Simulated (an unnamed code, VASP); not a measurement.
## Two plane-wave programs on BaTiO3

```
Ba O Ti
1.0
     3.96987    0.00000    0.00000
     0.00000    3.96987    0.00000
     0.00000    0.00000   24.92467
Ba O Ti
3 9 3
Direct
  0.50000 0.50000 0.30506
  0.50000 0.50000 0.46210
  0.50000 0.50000 0.62396
  0.00000 0.00000 0.30227
  0.50000 0.00000 0.37909
  0.00000 0.50000 0.37909
  0.00000 0.00000 0.46052
  0.50000 0.00000 0.53951
  0.00000 0.50000 0.53951
  0.00000 0.00000 0.62000
  0.50000 0.00000 0.69868
  0.00000 0.50000 0.69868
  0.00000 0.00000 0.37809
  0.00000 0.00000 0.53855
  0.00000 0.00000 0.69435
```

Alike in both runs: functional PBEsol; k mesh 7 × 7 × 1; occupations gaussian, width 0.05 eV; no spin polarisation.

The unnamed code relaxed the structure, and its values are those at the end. VASP's run is a single point on that final structure, the one shown.

|  | VASP | unnamed code |
| --- | --- | --- |
| version | VASP 6.6.1 | unnamed code |
| potentials or method | VASP PAW PBE potentials, release 64 (Ba_sv, O, Ti_sv) | scalar-relativistic, plane waves, PAW |
| plane-wave cutoff (eV) | 520 | 420 |
| valence electrons in the cell | 120 | 120 |

```csv
,VASP,unnamed code,unnamed code less VASP
gap on the k mesh at the Fermi level (eV),0.46,0.51,+0.052
least direct gap on the mesh (eV),1.04,1.07,+0.035
rms of the force components (eV/Å),0.050,0.001,-0.0490
```

VASP's potentials were made for PBE, not for PBEsol. With one functional, cell and mesh, what is left measures potentials, basis and numerics. The unnamed code's warnings: xc potential rough in thin density.

Neither program's run includes spin-orbit coupling.

Run times:

- unnamed code: 179 s of wall time on 2 threads of an Arm Neoverse V1, started by `dft run input.yaml --threads 2 --pin off --max-ram 5120MiB --backend cpu --events-out ev --progress --plain --runs-dir out`.

Each time is that of a single run on a host shared with other jobs, which can slow it. The unnamed code's time covers its whole relaxation, of 6 steps. The unnamed code was a development build. These times show the scale of the cost.
